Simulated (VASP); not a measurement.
Runs of VASP 6.6.1 on TePb. It takes space group Fm-3m (No. 225, cubic). The conventional cell has a = 6.536 Å, b = 6.536 Å, c = 6.536 Å, α = 90.00°, β = 90.00°, γ = 90.00°. Pb (site symmetry m-3m) has 6 Te at 3.27 Å within 4.3 Å. Within 4.3 Å of Te (site symmetry m-3m) lie 6 Pb at 3.27 Å. 

```tsv
task	level	potentials or basis	k mesh	cutoff (eV)	GW scheme	GW iterations	cutoff of the response function	frequency points	empty bands	gap on the mesh (eV)	pressure (GPa)
single point	r2SCAN	VASP PAW PBE potentials, release 64 (Pb_d, Te)	4 × 4 × 4	550	-	-	-	-	-	1.09	0.0
single point	LDA	VASP PAW LDA potentials, release 64 (Pb_d, Te)	4 × 4 × 4	500	-	-	-	-	-	0.70	(a)
single point	PBE	VASP PAW PBE potentials, release 64 (Pb_d, Te)	8 × 8 × 8	500	-	-	-	-	-	0.80	0.6
single point	PBE	VASP PAW PBE potentials, release 64 (Pb_d, Te)	4 × 4 × 4	500	-	-	-	-	-	0.80	0.6
single point	PBEsol	VASP PAW PBE potentials, release 64 (Pb_d, Te)	4 × 4 × 4	500	-	-	-	-	-	0.74	(b)
```

Alike in all rows: no spin polarisation; cell a = 4.621 Å, angles 60.0°, 2 atoms; smearing gaussian 0.01 eV.

Question: Estimate the missing entries.

Answer: (a) -2.9; (b) -1.8.

Caveats: spin-orbit coupling is left out, which moves the levels of the heavy elements; the PAW data sets were made with another functional, which shifts forces and pressure a little (some runs).

A k mesh can miss the band edges, and the runs leave out spin-orbit coupling on Pb, Te.

Wall time of the runs with 2 atoms in the input: LDA single point, 17 s; PBEsol single point, 31 s; PBE single point (2 runs), 25 to 63 s each; r2SCAN single point, 2 min. They ran on one MPI rank of Intel Xeon 8259CL. Launch command: `mpirun -np 1 vasp_std > vasp.out`. Each time covers all that its run computed. The hosts were shared, so the times are rough.
